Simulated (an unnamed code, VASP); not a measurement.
Cd3Te2Se: VASP beside the unnamed code

```
CELL_PARAMETERS angstrom
4.58006 0.00000 0.00000
-2.29003 3.96645 0.00000
0.00000 0.00000 22.48444
ATOMIC_POSITIONS crystal
Cd 0.33333 0.66667 0.00654
Cd 0.33333 0.66667 0.33357
Cd 0.33333 0.66667 0.66016
Cd 0.66667 0.33333 0.16016
Cd 0.66667 0.33333 0.50654
Cd 0.66667 0.33333 0.83357
Te 0.33333 0.66667 0.46080
Te 0.33333 0.66667 0.78790
Te 0.66667 0.33333 0.28790
Te 0.66667 0.33333 0.96080
Se 0.33333 0.66667 0.12602
Se 0.66667 0.33333 0.62602
```

Alike in both runs: functional PBE; k mesh 12 × 12 × 2; occupations gaussian, width 0.01 eV; no spin polarisation.

The unnamed code relaxed the structure, and its values are those at the end. VASP's run is a single point on that final structure, the one shown.

```csv
,VASP,unnamed code
version,VASP 6.6.1,unnamed code
potentials or method,"VASP PAW PBE potentials, release 64 (Cd, Te, Se)","scalar-relativistic, plane waves, PAW"
plane-wave cutoff (eV),520,420
valence electrons in the cell,108,216
```

The unnamed code gave:

- gap on the k mesh at the Fermi level (eV): 0.26
- least direct gap on the mesh (eV): 0.26
- pressure (GPa): 0.0
- rms of the force components (eV/Å): 0.001

Problem. What did VASP give for the same quantities?

Solution. gap on the k mesh at the Fermi level (eV): 0.26; least direct gap on the mesh (eV): 0.26; pressure (GPa): 0.1; rms of the force components (eV/Å): 0.004.

VASP's potentials hold 108 valence electrons a cell and the unnamed code's 216, so a difference there can come from the potentials and not from the codes.

Neither program's run includes spin-orbit coupling.

Cost of the runs:

- unnamed code: 23 min of wall time on 1 thread of an Intel Xeon at 2.5 GHz (Skylake/Cascade Lake), started by `dft run input.yaml --threads 1 --pin off --max-ram 2560MiB --backend cpu --events-out ev --progress --plain --runs-dir out`.

Each run was timed once on a shared host, so it is rough. The unnamed code's time covers its whole relaxation, of 4 steps. The unnamed code was a development build.
